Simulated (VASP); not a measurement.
# Ag2ClF (R-3m) in VASP: single point with PBE+D3(BJ)

Aim: the single point of Ag2ClF with PBE+D3(BJ).

All numbers are computed with VASP 6.6.1; they aren't measurements. Logs are shortened: lines on timing, memory, paths and dates and some standing lists are left out, and cuts for length are marked.

**1. The cell of the first run**

It takes space group R-3m (No. 166, trigonal). The conventional cell has a = 3.907 Å, b = 3.907 Å, c = 15.785 Å, α = 90.00°, β = 90.00°, γ = 120.00°. Ag (site symmetry 3m) has 3 F at 2.51 Å and 3 Cl at 2.73 Å and 3 Ag at 3.14 Å within 3.3 Å. Within 4.0 Å of Cl (site symmetry -3m) lie 8 Ag at 2.73 to 3.73 Å and 6 F at 3.47 Å and 6 Cl at 3.91 Å. Within 3.3 Å of F (site symmetry -3m) lie 6 Ag at 2.51 Å.

**2. Single point, PBE+D3(BJ)**

Contents of INCAR:

```
SYSTEM = Ag2ClF
PREC = Accurate ; ENCUT = 520
EDIFF = 1E-6 ; ISMEAR = 0
SIGMA = 0.1 ; LREAL = .False.
LASPH = .True. ; NELM = 100
ALGO = Fast ; ISIF = 2
LWAVE = .False. ; LCHARG = .False.
GGA = PE ; IVDW = 12
NBANDS = 26
```

Contents of KPOINTS:

```
Automatic mesh
0
Gamma
  12 12 12
  0 0 0
```

Contents of POSCAR:

```
Ag2ClF
1.0
    1.9534172846      1.1278059951      5.2618294078
   -1.9534172846      1.1278059951      5.2618294078
    0.0000000000     -2.2556119902      5.2618294078
Ag Cl F
2 1 1
Direct
    0.2639198247      0.2639198247      0.2639198247
    0.7360801753      0.7360801753      0.7360801753
    0.5000000000      0.5000000000      0.5000000000
    0.0000000000      0.0000000000      0.0000000000
```

Potentials or basis: VASP PAW PBE potentials, release 64 (Ag, Cl, F).

Launch:

```console
> cat potpaw_PBE.64/Ag/POTCAR potpaw_PBE.64/Cl/POTCAR potpaw_PBE.64/F/POTCAR > POTCAR
> mpirun -np 1 vasp_std > vasp.out
```

OUTCAR:

```text
SYSTEM = Ag2ClF
   PREC = Accurate
   ENCUT = 520
   EDIFF = 1E-6
   ISMEAR = 0
   LREAL = .False.
   LASPH = .True.
   NELM = 100
   ISIF = 2
   GGA = PE
   IVDW = 12
 IVDW          = 12

 ion  position               nearest neighbor table
   1  0.264  0.264  0.264-   4 2.51   4 2.51   4 2.51   3 2.73   3 2.73   3 2.73   2 3.14   2 3.14
                             2 3.14
   2  0.736  0.736  0.736-   4 2.51   4 2.51   4 2.51   3 2.73   3 2.73   3 2.73   1 3.14   1 3.14
                             1 3.14
   3  0.500  0.500  0.500-   1 2.73   2 2.73   1 2.73   1 2.73   2 2.73   2 2.73
   4  0.000  0.000  0.000-   2 2.51   1 2.51   2 2.51   2 2.51   1 2.51   1 2.51

  LATTYP: Found a trigonal (rhomboedric) cell.
 ALAT       =     5.7249134637
 COS(alpha) =     0.7671468082

  Lattice vectors:

 A1 = (   1.9534172846,   1.1278059951,   5.2618294078)
 A2 = (  -1.9534172846,   1.1278059951,   5.2618294078)
 A3 = (   0.0000000000,  -2.2556119902,   5.2618294078)

Analysis of symmetry for initial positions (statically):
=====================================================================
 Subroutine PRICEL returns:
 Original cell was already a primitive cell.

 Routine SETGRP: Setting up the symmetry group for a
 trigonal (rhombohedral) supercell.

 Subroutine GETGRP returns: Found 12 space group operations
 (whereof 12 operations were pure point group operations)
 out of a pool of 12 trial point group operations.

The static configuration has the point symmetry D_3d.

Analysis of symmetry for dynamics (positions and initial velocities):
=====================================================================
 Subroutine PRICEL returns:
 Original cell was already a primitive cell.

 Routine SETGRP: Setting up the symmetry group for a
 trigonal (rhombohedral) supercell.

 Subroutine GETGRP returns: Found 12 space group operations
 (whereof 12 operations were pure point group operations)
 out of a pool of 12 trial point group operations.

The dynamic configuration has the point symmetry D_3d.

 Subroutine INISYM returns: Found 12 space group operations
 (whereof 12 operations are pure point group operations),
 and found     1 'primitive' translations

----------------------------------------------------------------------------------------

                                     Primitive cell

  volume of cell :      69.5533

  direct lattice vectors                    reciprocal lattice vectors
     1.953417285  1.127805995  5.261829408     0.255961695  0.147779554  0.063349323
    -1.953417285  1.127805995  5.261829408    -0.255961695  0.147779554  0.063349323
     0.000000000 -2.255611990  5.261829408     0.000000000 -0.295559107  0.063349323

[... 92 lines left out ...]
   NFREE  =      0    steps in history (QN), initial steepest desc. (CG)
   ISIF   =      2    stress and relaxation
   ISYM   =      2    0-nonsym 1-usesym 2-fastsym
   POTIM  = 0.5000    time-step for ionic-motion
   TEBEG  =    0.0;   TEEND  =   0.0 temperature during run
   PSTRESS=    0.0 pullay stress
   NELECT =      36.0000    total number of electrons
   NUPDOWN=      -1.0000    fix difference up-down
   EMIN   =  10.00;   EMAX   =-10.00  energy-range for DOS
   EFERMI =   0.00;   METHOD = LEGACY
   ISMEAR =     0;   SIGMA  =   0.10  broadening in eV -4-tet -1-fermi 0-gaus
   EFERMI_NEDOS =   21; number of points for ismear=-14 and -15
   IALGO  =     68    algorithm
   IMIX   =      4    mixing-type and parameters
     AMIX     =   0.40;   BMIX     =  1.00
     AMIX_MAG =   1.60;   BMIX_MAG =  1.00
  volume/ion in A,a.u.               =      17.39       117.34
  Fermi-wavevector in a.u.,A,eV,Ry     =   1.314427  2.483907 23.507040  1.727719
  Thomas-Fermi vector in A             =   2.444681
   LORBIT       =      0    0 simple, 1 ext, 2 COOP (PROOUT), +10 PAW based schemes
   GGA     = PE    functional components
   LHFCALC =     F    Hartree Fock is set to
   AEXX    =    0.0000 exact exchange contribution
   IVDW    =    12    specifies the selected vdW correction
   LEPSILON=     F    determine dielectric tensor
   LRPA    =     F    only Hartree local field effects (RPA)
 non-spin polarized calculation
 RMM-DIIS sequential band-by-band and
 Gauss-broadening in eV      SIGMA  =   0.10
  energy-cutoff  :      520.00
  volume of cell :       69.55
 maximum number of plane-waves:      1898
 NGX is ok and might be reduce to    48
   NGX = 21   NGY = 21   NGZ = 21

 number of electron      36.0000001 magnetization

 Free energy of the ion-electron system (eV)
  ---------------------------------------------------
  ext. energy  EPLUGINS =         0.00000000
  ---------------------------------------------------
  free energy    TOTEN  =       -11.79364063 eV

  energy without entropy =      -11.79291909  energy(sigma->0) =      -11.79327986

 E-fermi :   4.0904     XC(G=0): -10.4996

 val. band max:        4.0343608311   @ k =   0.0833   0.0833   0.0833
 cond. band min:       4.1870502530   @ k =   0.0833  -0.0000   0.0000
 fundamental gap:      0.1526894219
 Fermi energy:         4.0904442865

 k-point     1 :       0.0000    0.0000    0.0000
  band No.  band energies     occupation
      1     -17.8849      2.00000
      2     -11.0686      2.00000
      3      -1.2170      2.00000
      4      -0.7980      2.00000
      5      -0.7980      2.00000
      6       1.1756      2.00000
[... 685 lines left out ...]
     25      15.6112      0.00000
     26      16.1751      0.00000

 [... further k-points ...]

------------------------ aborting loop because EDIFF is reached ----------------------------------------

 Edisp (eV)   -1.20062

 E8    (eV) :    -0.4817

  FORCE on cell =-STRESS in cart. coord.  units (eV):
  Direction    XX          YY          ZZ          XY          YZ          ZX
  --------------------------------------------------------------------------------------
  -------------------------------------------------------------------------------------
  Total      -0.09471    -0.09471    -0.10314     0.00000     0.00000    -0.00000
  in kB      -2.18173    -2.18173    -2.37597     0.00000     0.00000    -0.00000
  external pressure =       -2.25 kB  Pullay stress =        0.00 kB

 VOLUME and BASIS-vectors are now :
 -----------------------------------------------------------------------------
  energy-cutoff  :      520.00
  volume of cell :       69.55
      direct lattice vectors                 reciprocal lattice vectors
     1.953417285  1.127805995  5.261829408     0.255961695  0.147779554  0.063349323
    -1.953417285  1.127805995  5.261829408    -0.255961695  0.147779554  0.063349323
     0.000000000 -2.255611990  5.261829408     0.000000000 -0.295559107  0.063349323

 POSITION                                       TOTAL-FORCE (eV/Angst)
 -----------------------------------------------------------------------------------
      0.00000      0.00000      4.16610         0.000000      0.000000      0.000428
      0.00000      0.00000     11.61938         0.000000     -0.000000     -0.000428
      0.00000      0.00000      7.89274        -0.000000     -0.000000     -0.000000
      0.00000      0.00000      0.00000         0.000000     -0.000000     -0.000000
 -----------------------------------------------------------------------------------
    total drift:                                0.000000      0.000000      0.000000

  FREE ENERGIE OF THE ION-ELECTRON SYSTEM (eV)
  ---------------------------------------------------
  free  energy   TOTEN  =       -12.9942609924 eV

  energy  without entropy=      -12.9935394497  energy(sigma->0) =      -12.99390022
```

Run time: 8.8 min. Hardware: 1 thread of Intel Xeon Platinum 8488C (Sapphire Rapids), shared host; peak memory 0.56 GiB.

Results:

```
Free energy                : -12.9943 eV
Pressure                   : -0.2 GPa
Band gap on the k mesh     : zero (filled and empty bands touch)
Dispersion energy per atom : -0.300 eV
```
